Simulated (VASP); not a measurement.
Write the native input for VASP 6.6.1 that does the following.

```
Task                   : single point
Functional             : r2SCAN
Dispersion             : D3(BJ)
Potentials or basis    : VASP PAW PBE potentials, release 64 (Pb_d, Te)
Cutoff                 : 520 eV
k mesh                 : 7 × 7 × 7
Occupations            : fermi-dirac, width 0.05 eV
Spin                   : no spin polarisation
Dipole correction      : no
Further INCAR settings : ALGO = Normal; EDIFF = 1e-06; NBANDS = 17
```

Crystal: TePb.

```xyz
2
Lattice="0.0000 3.1650 3.1650 3.1650 0.0000 3.1650 3.1650 3.1650 0.0000" Properties=species:S:1:pos:R:3 pbc="T T T"
Pb    0.0000    0.0000    0.0000
Te    3.1650    3.1650    3.1650
```

These files were run (other wordings do the same):

POSCAR

```
TePb
1.0
    0.0000000000      3.1650427173      3.1650427173
    3.1650427173      0.0000000000      3.1650427173
    3.1650427173      3.1650427173      0.0000000000
Pb Te
1 1
Direct
    0.0000000000      0.0000000000      0.0000000000
    0.5000000000      0.5000000000      0.5000000000
```

INCAR.step1

```
PREC     = Accurate       # precision mode
ENCUT    = 520            # plane-wave cutoff, eV
ISMEAR   = -1             # smearing method
SIGMA    = 0.05           # smearing width, eV
LREAL    = False          # projectors in reciprocal space
LASPH    = True           # aspherical terms in the spheres
NELM     = 80             # most SCF steps
NBANDS   = 17             # bands
GGA      = PE             # functional
ALGO     = Normal         # electronic algorithm
EDIFF    = 1E-4           # SCF threshold, eV
LWAVE    = True           # write WAVECAR
LCHARG   = False          # write CHGCAR
```

INCAR.step2

```
PREC     = Accurate       # precision mode
ENCUT    = 520            # plane-wave cutoff, eV
EDIFF    = 1E-6           # SCF threshold, eV
ISMEAR   = -1             # smearing method
SIGMA    = 0.05           # smearing width, eV
LREAL    = False          # projectors in reciprocal space
LASPH    = True           # aspherical terms in the spheres
NELM     = 80             # most SCF steps
ALGO     = Normal         # electronic algorithm
ISIF     = 2              # what is computed and relaxed
LWAVE    = False          # write WAVECAR
LCHARG   = True           # write CHGCAR
METAGGA  = R2SCAN         # meta-GGA
LMIXTAU  = True         
IVDW     = 12             # dispersion correction
VDW_S6   = 1.0          
VDW_S8   = 0.78981345   
VDW_A1   = 0.49484001   
VDW_A2   = 5.73083694   
LELF     = True           # ELF
LVHAR    = True         
NBANDS   = 17             # bands
ISTART   = 1
```

KPOINTS

```
Automatic mesh
0
Gamma
  7 7 7
```

Potentials or basis: VASP PAW PBE potentials, release 64 (Pb_d, Te).

Command:

```sh
$ cat potpaw_PBE.64/Pb_d/POTCAR potpaw_PBE.64/Te/POTCAR > POTCAR
$ cp INCAR.step1 INCAR
$ mpirun -np 1 vasp_std > vasp.out
$ cp INCAR.step2 INCAR
$ mpirun -np 1 vasp_std > vasp.out
```

Results of the run:

* Pressure: 3.9 GPa
* Dispersion energy per atom: -0.201 eV

Caveat: the cell stands under pressure; the PAW data sets were made with another functional, which shifts forces and pressure a little.

Run time: 40 s on 1 thread of Intel(R) Xeon(R) 6975P-C (Granite Rapids), with other jobs on the host, peak memory 0.22 GiB.
